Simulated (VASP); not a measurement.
Input of a VASP 6.6.1 run:

File INCAR:

```
  PREC = Accurate
  ENCUT = 400
  EDIFF = 1E-6
  ISMEAR = 0
  SIGMA = 0.02
  LREAL = F
  LASPH = T
  NELM = 120
  ALGO = Normal
  ISIF = 2
  LWAVE = F
  LCHARG = F
  LDIPOL = T
  IDIPOL = 3
  DIPOL = 0.5 0.5 0.500
  GGA = PE
  IVDW = 12
  NBANDS = 20
  GGA_COMPAT = F
  NELMDL = -8
```

Contents of KPOINTS:

```
regular mesh
0
Gamma
  9 9 1
```

POSCAR

```
Te2Mo
1.0
    3.5045968316      0.0000000000      0.0000000000
   -1.7522984158      3.0350698862      0.0000000000
    0.0000000000      0.0000000000     32.0000000000
Mo Te
1 2
Direct
    0.0000000000      0.0000000000      0.5000000000
    0.3333333333      0.6666666667      0.5567689754
    0.3333333333      0.6666666667      0.4432310246
```

Potentials or basis: VASP PAW PBE potentials, release 64 (Mo_sv, Te).

Command:

```sh
$ cat potpaw_PBE.64/Mo_sv/POTCAR potpaw_PBE.64/Te/POTCAR > POTCAR
$ mpirun -np 1 vasp_std > vasp.out
```

Question: Predict the dispersion energy per atom.

Answer: -0.401 eV.

Question: Estimate the largest force.

Answer: 0.016 eV/Å.

Forces on the atoms (eV/Å):
```
Mo   0.000  0.000  0.000
Te   0.000  0.000  0.016
Te   0.000  0.000 -0.016
```

The PBE+D3(BJ) single point behind this (3 atoms in its input) needed 2.9 min (wall time) on one MPI rank of Intel Xeon 8259CL. The host was shared with other jobs, which can slow a run.
